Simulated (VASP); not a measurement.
# MgRh (Pm-3m) in VASP: elastic constants with LDA

Aim: the elastic constants of MgRh with LDA.

All numbers are computed with VASP 6.6.1; they aren't measurements. Logs are shortened: lines on timing, memory, paths and dates and some standing lists are left out, and cuts for length are marked.

### 1 The cell of the first run

The structure is cubic, space group Pm-3m (No. 221). The conventional cell has a = 2.998 Å, b = 2.998 Å, c = 2.998 Å, α = 90.00°, β = 90.00°, γ = 90.00°. Within 3.4 Å of Mg (site symmetry m-3m) lie 8 Rh at 2.60 Å and 6 Mg at 3.00 Å. Within 3.4 Å of Rh (site symmetry m-3m) lie 8 Mg at 2.60 Å and 6 Rh at 3.00 Å.

### 2 Elastic constants, LDA

INCAR

```
SYSTEM = MgRh
PREC = Accurate ; ENCUT = 600
EDIFF = 1E-8 ; ISMEAR = -1
SIGMA = 0.15 ; LREAL = .FALSE.
LASPH = .TRUE. ; NELM = 100
ALGO = Normal ; ISIF = 3
LWAVE = .FALSE. ; LCHARG = .FALSE.
GGA = CA ; NBANDS = 16
IBRION = 6 ; NFREE = 2
POTIM = 0.015 ; NSW = 1
```

KPOINTS

```
regular mesh
0
G
  14 14 14
  0 0 0
```

POSCAR

```
MgRh
1.0
    2.9978542081      0.0000000000      0.0000000000
    0.0000000000      2.9978542081      0.0000000000
    0.0000000000      0.0000000000      2.9978542081
Mg Rh
1 1
Direct
    0.0000000000      0.0000000000      0.0000000000
    0.5000000000      0.5000000000      0.5000000000
```

Potentials or basis: VASP PAW LDA potentials, release 64 (Mg, Rh_pv).

On the command line:

```
cat potpaw_LDA.64/Mg/POTCAR potpaw_LDA.64/Rh_pv/POTCAR > POTCAR
mpirun -np 1 vasp_std > vasp.out
```

OUTCAR:

```text
SYSTEM = MgRh
   PREC = Accurate
   ENCUT = 600
   EDIFF = 1E-8
   ISMEAR = -1
   LREAL = .FALSE.
   LASPH = .TRUE.
   NELM = 100
   ISIF = 3
   GGA = CA
   IBRION = 6
   NFREE = 2
   POTIM = 0.015
   NSW = 1

 ion  position               nearest neighbor table
   1  0.000  0.000  0.000-   2 2.60   2 2.60   2 2.60   2 2.60   2 2.60   2 2.60   2 2.60   2 2.60

   2  0.500  0.500  0.500-   1 2.60   1 2.60   1 2.60   1 2.60   1 2.60   1 2.60   1 2.60   1 2.60

  LATTYP: Found a simple cubic cell.
 ALAT       =     2.9978542081

  Lattice vectors:

 A1 = (   2.9978542081,   0.0000000000,   0.0000000000)
 A2 = (   0.0000000000,   2.9978542081,   0.0000000000)
 A3 = (   0.0000000000,   0.0000000000,   2.9978542081)

Analysis of symmetry for initial positions (statically):
=====================================================================
 Subroutine PRICEL returns:
 Original cell was already a primitive cell.

 Routine SETGRP: Setting up the symmetry group for a
 simple cubic supercell.

 Subroutine GETGRP returns: Found 48 space group operations
 (whereof 48 operations were pure point group operations)
 out of a pool of 48 trial point group operations.

The static configuration has the point symmetry O_h .

Analysis of symmetry for dynamics (positions and initial velocities):
=====================================================================
 Subroutine PRICEL returns:
 Original cell was already a primitive cell.

 Routine SETGRP: Setting up the symmetry group for a
 simple cubic supercell.

 Subroutine GETGRP returns: Found 48 space group operations
 (whereof 48 operations were pure point group operations)
 out of a pool of 48 trial point group operations.

The dynamic configuration has the point symmetry O_h .

 Subroutine INISYM returns: Found 48 space group operations
 (whereof 48 operations are pure point group operations),
 and found     1 'primitive' translations

----------------------------------------------------------------------------------------

                                     Primitive cell

  volume of cell :      26.9421

  direct lattice vectors                    reciprocal lattice vectors
     2.997854208  0.000000000  0.000000000     0.333571925  0.000000000  0.000000000
     0.000000000  2.997854208  0.000000000     0.000000000  0.333571925  0.000000000
     0.000000000  0.000000000  2.997854208     0.000000000  0.000000000  0.333571925

  length of vectors
     2.997854208  2.997854208  2.997854208     0.333571925  0.333571925  0.333571925

  position of ions in fractional coordinates (direct lattice)
     0.000000000  0.000000000  0.000000000
     0.500000000  0.500000000  0.500000000

  ion indices of the primitive-cell ions
   primitive index   ion index
                 1           1
                 2           2

----------------------------------------------------------------------------------------

 KPOINTS: regular mesh

Automatic generation of k-mesh.
 Grid dimensions read from file:
 generate k-points for:   14   14   14

 Generating k-lattice:

  Cartesian coordinates                     Fractional coordinates (reciprocal lattice)
     0.023826566  0.000000000  0.000000000     0.071428571  0.000000000  0.000000000
     0.000000000  0.023826566  0.000000000     0.000000000  0.071428571  0.000000000
     0.000000000  0.000000000  0.023826566     0.000000000  0.000000000  0.071428571

  Length of vectors
     0.023826566  0.023826566  0.023826566

  Shift w.r.t. Gamma in fractional coordinates (k-lattice)
     0.000000000  0.000000000  0.000000000

 Subroutine IBZKPT returns following result:
 ===========================================

 Found    120 irreducible k-points:

 Following reciprocal coordinates:
            Coordinates               Weight
  0.000000  0.000000  0.000000      1.000000
  0.071429  0.000000  0.000000      6.000000
  0.142857  0.000000  0.000000      6.000000
  0.214286  0.000000  0.000000      6.000000
  0.285714  0.000000  0.000000      6.000000
  0.357143  0.000000  0.000000      6.000000
[... 16 lines left out ...]
  0.285714  0.214286  0.000000     24.000000
  0.357143  0.214286  0.000000     24.000000
[... 33 lines left out ...]
   EFERMI =   0.00;   METHOD = LEGACY
   ISMEAR =    -1;   SIGMA  =   0.15  broadening in eV -4-tet -1-fermi 0-gaus
   EFERMI_NEDOS =   21; number of points for ismear=-14 and -15
   IALGO  =     38    algorithm
   IMIX   =      4    mixing-type and parameters
     AMIX     =   0.40;   BMIX     =  1.00
     AMIX_MAG =   1.60;   BMIX_MAG =  1.00
  volume/ion in A,a.u.               =      13.47        90.91
  Fermi-wavevector in a.u.,A,eV,Ry     =   1.404151  2.653462 26.825810  1.971641
  Thomas-Fermi vector in A             =   2.526742
   LORBIT       =      0    0 simple, 1 ext, 2 COOP (PROOUT), +10 PAW based schemes
   GGA     = CA    functional components
   LHFCALC =     F    Hartree Fock is set to
   AEXX    =    0.0000 exact exchange contribution
   IVDW    =     0    specifies the selected vdW correction
   LEPSILON=     F    determine dielectric tensor
   LRPA    =     F    only Hartree local field effects (RPA)
 finite differences with symmetry
 non-spin polarized calculation
  energy-cutoff  :      600.00
  volume of cell :       26.94
 maximum number of plane-waves:       920
 NGX is ok and might be reduce to    24

--------------------------------------- Ionic step        1  -------------------------------------------

 number of electron      16.9999994 magnetization

 Free energy of the ion-electron system (eV)
  ---------------------------------------------------
  ext. energy  EPLUGINS =         0.00000000
  ---------------------------------------------------
  free energy    TOTEN  =       -11.52366867 eV

  energy without entropy =      -11.43363331  energy(sigma->0) =      -11.47865099

------------------------ aborting loop because EDIFF is reached ----------------------------------------

  FORCE on cell =-STRESS in cart. coord.  units (eV):
  Direction    XX          YY          ZZ          XY          YZ          ZX
  --------------------------------------------------------------------------------------
  -------------------------------------------------------------------------------------
  Total        1.2878596      1.2878596      1.2878596      0.0000000     -0.0000000      0.0000000
  in kB       76.5856820     76.5856820     76.5856820      0.0000000     -0.0000000      0.0000000
  external PRESSURE =      76.5856820 kB  Pullay stress =       0.0000000 kB
[... 89 lines left out ...]
  FREE ENERGIE OF THE ION-ELECTRON SYSTEM (eV)
  ---------------------------------------------------
  free  energy   TOTEN  =       -11.4995871448 eV

  energy  without entropy=      -11.4114360065  energy(sigma->0) =      -11.45551158

[... ionic steps 4 to 14 ...]

--------------------------------------- Ionic step       15  -------------------------------------------

 number of electron      16.9999994 magnetization

------------------------ aborting loop because EDIFF is reached ----------------------------------------
[... 67 lines left out ...]
--------------------------------------- Ionic step       17  -------------------------------------------

 number of electron      16.9999996 magnetization

 Free energy of the ion-electron system (eV)
  ---------------------------------------------------
  ext. energy  EPLUGINS =         0.00000000
  ---------------------------------------------------
  free energy    TOTEN  =       -11.52283355 eV

  energy without entropy =      -11.43280755  energy(sigma->0) =      -11.47782055

 E-fermi :   7.6712     XC(G=0): -12.5094

 val. band max:        7.6672305760   @ k =   0.3571   0.5000   0.3571
 cond. band min:       7.6848663585   @ k =   0.3571   0.0714   0.4286
 fundamental gap:      0.0176357825
 Fermi energy:         7.6712243849

 k-point     1 :       0.0000    0.0000    0.0000
  band No.  band energies     occupation
      1     -37.4463      2.00000
      2     -37.4463      2.00000
      3     -37.4463      2.00000
      4       0.1435      2.00000
      5       4.2248      2.00000
      6       4.2251      2.00000
[... 433 lines left out ...]
      3     -37.4332      2.00000
      4       2.8858      2.00000
      5       4.5956      2.00000
      6       5.3415      2.00000
[... 8 lines left out ...]
     15      24.8896      0.00000
     16      25.6896      0.00000

 [... further k-points ...]

------------------------ aborting loop because EDIFF is reached ----------------------------------------

  FORCE on cell =-STRESS in cart. coord.  units (eV):
  Direction    XX          YY          ZZ          XY          YZ          ZX
  --------------------------------------------------------------------------------------
  -------------------------------------------------------------------------------------
  Total        1.2875318      1.2907467      1.2907467      0.0000000      0.0000000      0.0000000
  in kB       76.5661899     76.7573695     76.7573695      0.0000000      0.0000000      0.0000000
  external PRESSURE =      76.6936430 kB  Pullay stress =       0.0000000 kB
[... 17 lines left out ...]
  FREE ENERGIE OF THE ION-ELECTRON SYSTEM (eV)
  ---------------------------------------------------
  free  energy   TOTEN  =       -11.5228335487 eV

  energy  without entropy=      -11.4328075544  energy(sigma->0) =      -11.47782055

 INTERNAL STRAIN TENSORS FROM STRAINED CELLS
 ============================================

 INTERNAL STRAIN TENSOR FOR ION    1 for displacements in x,y,z  (eV/Angst):
          X           Y           Z          XY          YZ          ZX
  --------------------------------------------------------------------------------
  x     0.00000     0.00000     0.00000     0.00000     0.00000    -0.00000
  y     0.00000     0.00000     0.00000     0.00000     0.00000     0.00000
  z     0.00000     0.00000     0.00000     0.00000     0.00000     0.00000

 INTERNAL STRAIN TENSORS FROM DISPLACED ATOMS
 ============================================

 INTERNAL STRAIN TENSOR FOR ION    1 for displacements in x,y,z  (eV/Angst):
          X           Y           Z          XY          YZ          ZX
  --------------------------------------------------------------------------------
  x     0.00000     0.00000     0.00000     0.00000     0.00000     0.00000
  y     0.00000     0.00000     0.00000     0.00000     0.00000     0.00000
  z     0.00000     0.00000     0.00000     0.00000     0.00000     0.00000

 INTERNAL STRAIN TENSOR FOR ION    2 for displacements in x,y,z  (eV/Angst):
          X           Y           Z          XY          YZ          ZX
  --------------------------------------------------------------------------------
  x     0.00000     0.00000     0.00000     0.00000     0.00000     0.00000
  y     0.00000     0.00000     0.00000     0.00000     0.00000     0.00000
  z     0.00000     0.00000     0.00000     0.00000     0.00000     0.00000

 Eigenvectors and eigenvalues of the dynamical matrix
 ----------------------------------------------------

   1 f  =    9.610992 THz    60.387641 2PiTHz  320.588172 cm-1    39.747850 meV
             X         Y         Z           dx          dy          dz
      0.000000  0.000000  0.000000     0.899466   -0.000000   -0.000000
      1.498927  1.498927  1.498927    -0.436991   -0.000000    0.000000
[... 21 lines left out ...]
   6 f/i=    0.001214 THz     0.007625 2PiTHz    0.040478 cm-1     0.005019 meV
             X         Y         Z           dx          dy          dz
      0.000000  0.000000  0.000000    -0.000000   -0.436991    0.000000
      1.498927  1.498927  1.498927     0.000000   -0.899466    0.000000

--------------------------------------------------------------------------------------------------------

 ELASTIC MODULI CONTR FROM IONIC RELAXATION (kBar)
 Direction    XX          YY          ZZ          XY          YZ          ZX
 --------------------------------------------------------------------------------
 XX           0.0000      0.0000      0.0000      0.0000      0.0000      0.0000
 YY           0.0000      0.0000      0.0000      0.0000      0.0000      0.0000
 ZZ           0.0000      0.0000      0.0000      0.0000      0.0000      0.0000
 XY           0.0000      0.0000      0.0000      0.0000      0.0000      0.0000
 YZ           0.0000      0.0000      0.0000      0.0000      0.0000      0.0000
 ZX           0.0000      0.0000      0.0000      0.0000      0.0000      0.0000
 --------------------------------------------------------------------------------

 TOTAL ELASTIC MODULI (kBar)
 Direction    XX          YY          ZZ          XY          YZ          ZX
 --------------------------------------------------------------------------------
 XX        2346.1577   1329.3609   1329.3609     -0.0000      0.0000      0.0000
 YY        1329.3609   2346.1577   1329.3609      0.0000      0.0000     -0.0000
 ZZ        1329.3609   1329.3609   2346.1577      0.0000     -0.0000     -0.0000
 XY          -0.0000      0.0000      0.0000   1012.2468      0.0000      0.0000
 YZ           0.0000      0.0000     -0.0000      0.0000   1012.2468      0.0000
 ZX           0.0000     -0.0000     -0.0000      0.0000      0.0000   1012.2468
 --------------------------------------------------------------------------------
```

It took 9.3 min on 1 thread of Intel Xeon 6975P-C (Granite Rapids), shared host; peak memory 0.74 GiB.

Results:

- Elastic constants C11, C12, C44: 242, 141, 101 GPa
- Voigt bulk modulus: 174 GPa
- Highest phonon frequency at Γ: 321 cm⁻¹

Phonon frequencies in cm⁻¹ (negative: imaginary):
```tsv
q point	frequencies
(0.000, 0.000, 0.000)	0 0 0 321 321 321
```

Elastic tensor in Voigt notation (GPa, in the Cartesian axes of the cell as first typed):
```
242 141 141   0   0   0
141 242 141   0   0   0
141 141 242   0   0   0
  0   0   0 101   0   0
  0   0   0   0 101   0
  0   0   0   0   0 101
```

Clamped-ion elastic tensor (GPa):
```
242 141 141   0   0   0
141 242 141   0   0   0
141 141 242   0   0   0
  0   0   0 101   0   0
  0   0   0   0 101   0
  0   0   0   0   0 101
```

On the elastic constants: the cell is under a pressure of 7.7 GPa, the mean of the first three numbers on OUTCAR's first "in kB" line. With IBRION = 6, VASP's tables follow a convention in which the nine constants of the upper-left block (C11, C12, …, C33) lack the cell's pressure, while stability, moduli and sound speeds follow from the slopes of stress against strain, which include it. So 7.7 GPa was added to those nine, and the others, such as C44, are unchanged. That makes C11 242 GPa in place of 235, and the Voigt bulk modulus 174 GPa in place of 167. The table in the OUTCAR excerpt is as VASP printed it.

Caveat: the cell is under stress, which shifts elastic constants.
